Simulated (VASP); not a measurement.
The system is AlAs (zincblende type).

```
Al As
1.0
     0.00000    2.89297    2.89297
     2.89297    0.00000    2.89297
     2.89297    2.89297    0.00000
Al As
1 1
Direct
  0.00000 0.00000 0.00000
  0.25000 0.25000 0.25000
```

```yaml
Program: VASP 6.6.1
Task: relaxation of cell and atoms
Functional: LDA
Potentials_or_basis: VASP PAW LDA potentials, release 64 (Al, As_d)
Cutoff: 510 eV
k_mesh: 10 × 10 × 10
Occupations: fermi-dirac, width 0.02 eV
Spin: no spin polarisation
```

At the start: pressure -5.1 GPa; volume 24.21 Å³/atom.

How do energy, volume and symmetry change on relaxing?

Over 5 steps the energy falls by 32.4 meV/atom and the volume is 22.34 Å³/atom (-7.7 %); space group F-43m (No. 216, to 0.1 Å) before and after.

Step by step:
```tsv
step	energy change (eV)	largest force (eV/Å)	pressure (GPa)	volume (Å³)
1	0.0000	0.0000	-5.14	48.42
2	-0.0526	0.0000	2.76	43.18
3	-0.0648	0.0000	-0.08	44.66
4	-0.0648	0.0000	0.11	44.59
5	-0.0648	0.0000	-0.02	44.68
```

Final structure:
```
CELL_PARAMETERS angstrom
0.00000 2.81647 2.81647
2.81647 0.00000 2.81647
2.81647 2.81647 0.00000
ATOMIC_POSITIONS crystal
Al 0.00000 0.00000 0.00000
As 0.25000 0.25000 0.25000
```

Time and hardware: the LDA cell relaxation behind this (2 atoms in its input) needed 83 s of wall time on one MPI rank of Intel Xeon Platinum 8259CL (Skylake/Cascade Lake). Command: `mpirun -np 1 vasp_std > vasp.out`. The host was shared, so the time is rough.
